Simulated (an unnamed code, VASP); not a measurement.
Mg3S2: VASP beside the unnamed code

INCAR

```
PREC     = Accurate       # precision mode
ENCUT    = 600            # plane-wave cutoff, eV
EDIFF    = 1E-7           # SCF threshold, eV
ISMEAR   = 0              # smearing method
SIGMA    = 0.2            # smearing width, eV
LREAL    = F              # projectors in reciprocal space
LASPH    = T              # aspherical terms in the spheres
NELM     = 80             # most SCF steps
ALGO     = Normal         # electronic algorithm
ISIF     = 3              # what is computed and relaxed
LWAVE    = F              # write WAVECAR
LCHARG   = F              # write CHGCAR
GGA      = PE             # functional
IBRION   = 2              # ionic algorithm
NSW      = 36             # ionic steps
EDIFFG   = -0.08          # ionic threshold
```

KPOINTS

```
regular mesh
0
Gamma
  5 5 1
```

POSCAR

```
Mg3S2
1.0
    3.4591781600      0.0000000000      0.0000000000
   -1.7295890800      2.9957361600      0.0000000000
    0.0000000000      0.0000000000     17.0523811200
Mg S
6 4
Direct
    0.3333333300      0.6666666700      0.8438777300
    0.6666666700      0.3333333300      0.3438777300
    0.6666666700      0.3333333300      0.1561222700
    0.3333333300      0.6666666700      0.6561222700
    0.0000000000      0.0000000000      0.0000000000
    0.0000000000      0.0000000000      0.5000000000
    0.6666666700      0.3333333300      0.9141037500
    0.3333333300      0.6666666700      0.4141037500
    0.6666666700      0.3333333300      0.5858962500
    0.3333333300      0.6666666700      0.0858962500
```

Input for the unnamed code:

```yaml
crystal:
  lattice:
    - [3.45917816, 0.0, 0.0]
    - [-1.72958908, 2.99573616, 0.0]
    - [0.0, 0.0, 17.05238112]
  atoms:
    - { symbol: Mg, position: [0.33333333, 0.66666667, 0.84387773] }
    - { symbol: Mg, position: [0.66666667, 0.33333333, 0.34387773] }
    - { symbol: Mg, position: [0.66666667, 0.33333333, 0.15612227] }
    - { symbol: Mg, position: [0.33333333, 0.66666667, 0.65612227] }
    - { symbol: Mg, position: [0.0, 0.0, 0.0] }
    - { symbol: Mg, position: [0.0, 0.0, 0.5] }
    - { symbol: S, position: [0.66666667, 0.33333333, 0.91410375] }
    - { symbol: S, position: [0.33333333, 0.66666667, 0.41410375] }
    - { symbol: S, position: [0.66666667, 0.33333333, 0.58589625] }
    - { symbol: S, position: [0.33333333, 0.66666667, 0.08589625] }
basis:
  ecutwfc: 420
kpoints:
  mp_grid: { grid: [5, 5, 1] }
hamiltonian:
  xc: pbe
scf:
  occupations: { method: gaussian, width: 0.2 }
  lower_state_search: "off"
output:
  forces: true
  stress: true
  eigenvalues: true
relax:
  adjacent_minimum: "off"
  f_tol: 0.08
  max_steps: 16
  cell: { stress_tol: 0.8 }
```

Change from the starting cell: species swapped into the Ti3C2 type (P6_3/mmc, No. 194).

Alike in both runs: task relaxation of cell and atoms; functional PBE; k mesh 5 × 5 × 1; occupations gaussian, width 0.2 eV; no spin polarisation.

```csv
,VASP,unnamed code
version,VASP 6.6.1,unnamed code
potentials or method,"VASP PAW PBE potentials, release 64 (Mg, S), cutoff 600 eV","scalar-relativistic, plane waves, PAW"
valence electrons in the cell,36,84
```

|  | VASP | unnamed code | unnamed code less VASP |
| --- | --- | --- | --- |
| gap on the k mesh at the Fermi level, each at its own relaxed structure (eV) | 1.02 | 1.03 | +0.010 |
| relaxed volume (Å³/atom) | 20.88 | 20.81 | -0.071 |
| relaxed cell length with the largest relative difference (Å) | 3.690 | 3.679 | -0.0116 |

VASP's potentials hold 36 valence electrons a cell and the unnamed code's 84, so a difference there can come from the potentials and not from the codes.

Noted on VASP's run: the volume moved by over 15 %.

Cost of the runs:

- unnamed code: 5.2 s of wall time on 1 thread of an AMD EPYC 9R45 (Zen 5), started by `dft run input.yaml --threads 1 --pin off --max-ram 2560MiB --backend cpu --events-out ev --progress --plain --runs-dir out`.

Each time is that of a single run on a shared host, so it is rough. The unnamed code's time covers its whole relaxation, of 5 steps. The unnamed code was a development build.
